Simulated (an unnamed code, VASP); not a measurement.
## C in VASP and in the unnamed code

POSCAR

```
C
1.0
    0.0000000000      1.7945462500      1.7945462500
    1.7834000000      0.0111462500      1.7834000000
    1.7834000000      1.7834000000      0.0111462500
C
2
Direct
    0.5000000000      0.5000000000      0.5000000000
    0.7500000000      0.7500000000      0.7500000000
```

The input INCAR.step1:

```
PREC     = Accurate       # precision mode
ENCUT    = 1430           # plane-wave cutoff, eV
ISMEAR   = 0              # smearing method
SIGMA    = 0.05           # smearing width, eV
LREAL    = F              # projectors in reciprocal space
LASPH    = T              # aspherical terms in the spheres
NELM     = 120            # most SCF steps
NBANDS   = 11             # bands
GGA      = PE             # functional
ALGO     = Normal         # electronic algorithm
EDIFF    = 1E-5           # SCF threshold, eV
LWAVE    = T              # write WAVECAR
LCHARG   = F              # write CHGCAR
GGA_COMPAT= F
```

INCAR.step2

```
PREC     = Accurate       # precision mode
ENCUT    = 1430           # plane-wave cutoff, eV
EDIFF    = 1E-6           # SCF threshold, eV
ISMEAR   = 0              # smearing method
SIGMA    = 0.05           # smearing width, eV
LREAL    = F              # projectors in reciprocal space
LASPH    = T              # aspherical terms in the spheres
NELM     = 120            # most SCF steps
ALGO     = Normal         # electronic algorithm
ISIF     = 2              # what is computed and relaxed
LWAVE    = F              # write WAVECAR
LCHARG   = F              # write CHGCAR
METAGGA  = R2SCAN         # meta-GGA
LMIXTAU  = T            
NBANDS   = 11             # bands
ISTART   = 1            
GGA_COMPAT= F
```

Contents of KPOINTS:

```
regular mesh
0
Gamma
  12 12 12
```

Input for the unnamed code:

```yaml
crystal:
  lattice:
    - [0.0, 1.79454625, 1.79454625]
    - [1.7834, 0.01114625, 1.7834]
    - [1.7834, 1.7834, 0.01114625]
  atoms:
    - { symbol: C, position: [0.5, 0.5, 0.5] }
    - { symbol: C, position: [0.75, 0.75, 0.75] }
basis:
  ecutwfc: 500
kpoints:
  mp_grid: { grid: [12, 12, 12] }
hamiltonian:
  xc: r2scan
scf:
  occupations: { method: gaussian, width: 0.05 }
output:
  forces: true
  stress: true
  eigenvalues: true
```

Change from the starting cell: strain +0.0125 x Voigt [0, 0, 0, 1, 0, 0], atoms carried along.

Alike in both runs: task single point; functional r2SCAN; k mesh 12 × 12 × 12; occupations gaussian, width 0.05 eV; no spin polarisation.

```csv
,VASP,unnamed code
version,VASP 6.6.1,unnamed code
potentials or method,"VASP PAW PBE potentials, release 64 (C_h)","scalar-relativistic, plane waves, PAW"
plane-wave cutoff (eV),1430,500
valence electrons in the cell,8,8
```

The unnamed code gave:

```
gap on the k mesh at the Fermi level (eV)                     : 4.36
least direct gap on the mesh (eV)                             : 5.68
pressure (GPa)                                                : -2.4
traceless stress, the component that is largest in VASP (GPa) : -7.26
rms of the force components (eV/Å)                            : 0.014
```

Question: Estimate VASP's values.

Answer: gap on the k mesh at the Fermi level (eV): 4.36; least direct gap on the mesh (eV): 5.68; pressure (GPa): -3.0; traceless stress, the component that is largest in VASP (GPa): -7.26; rms of the force components (eV/Å): 0.013.

VASP's potentials were made for PBE, not for r2SCAN. Atom by atom the forces differ by 0.001 eV/Å (rms over components).

Run times:

|  | VASP | unnamed code |
| --- | --- | --- |
| wall time | not given | 5.8 s |
| run on | 1 core | 1 thread |
| processor | AMD EPYC 7R43 (Zen 3) | AMD EPYC (Zen 3) |
| launch command | `mpirun -np 1 vasp_std > vasp.out` | `dft run input.yaml --threads 1 --pin off --max-ram 2560MiB --backend cpu --events-out ev --progress --plain --runs-dir out` |

Each time is that of a single run on a shared host, so it is rough. A time includes anything else that the run computed. The unnamed code was a development build. These times show the scale of the cost.
